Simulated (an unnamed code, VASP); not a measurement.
Hf8O15: VASP beside the unnamed code

```xyz
23
Lattice="0.0000 5.0691 5.1011 5.2936 0.0000 5.1011 5.2936 5.0691 0.0000" Properties=species:S:1:pos:R:3 pbc="T T T"
Hf    0.1715    1.3480    1.3158
Hf    5.5318    6.4341    6.3368
Hf    7.8056    6.4293    3.8360
Hf    7.7576    6.4201    8.9477
Hf    2.8287    3.6985    1.3154
Hf    2.8449    3.6991    6.3672
Hf    5.1345    3.6998    3.8268
Hf   10.3857    8.7801    8.9459
O     1.9644    0.4007    1.8392
O     7.2674    5.4502    6.9801
O     5.9572    5.4603    9.5190
O     3.9066    2.3536    2.5278
O     9.1920    7.3661    7.6080
O     4.0406    2.3221    5.0605
O     4.0441    7.3879    5.0586
O     6.6805    2.7600    5.0742
O     5.9378    5.5318    4.4037
O     1.2409    2.7604    2.5901
O     6.5607    7.8225    7.5748
O     4.6190    4.6789    1.8796
O     4.5699    4.7302    7.0002
O     8.5764    4.6701    4.4595
O     3.2976    4.6382    4.4066
```

Alike in both runs: functional PBE; k mesh 1 × 1 × 1; occupations fermi-dirac, width 0.01 eV; no spin polarisation.

The unnamed code relaxed the structure, and its values are those at the end. VASP's run is a single point on that final structure, the one shown.

|  | VASP | unnamed code |
| --- | --- | --- |
| version | VASP 6.6.1 | unnamed code |
| potentials or method | VASP PAW PBE potentials, release 64 (Hf_pv, O), cutoff 520 eV | plane-wave PAW DFT |
| valence electrons in the cell | 170 | 298 |

|  | VASP | unnamed code | unnamed code less VASP |
| --- | --- | --- | --- |
| rms of the force components (eV/Å) | 0.040 | 0.005 | -0.0344 |

VASP's potentials hold 170 valence electrons a cell and the unnamed code's 298, so a difference there can come from the potentials and not from the codes.

Neither program's run includes spin-orbit coupling.

Time and hardware:

- unnamed code: 15 s of wall time on 1 NVIDIA H100 GPU, with 2 threads of an AMD EPYC 7R13 (Zen 3).

Each run was timed once on a shared host, so it is rough. The unnamed code's time covers its whole relaxation, of 7 steps. The unnamed code was a development build.
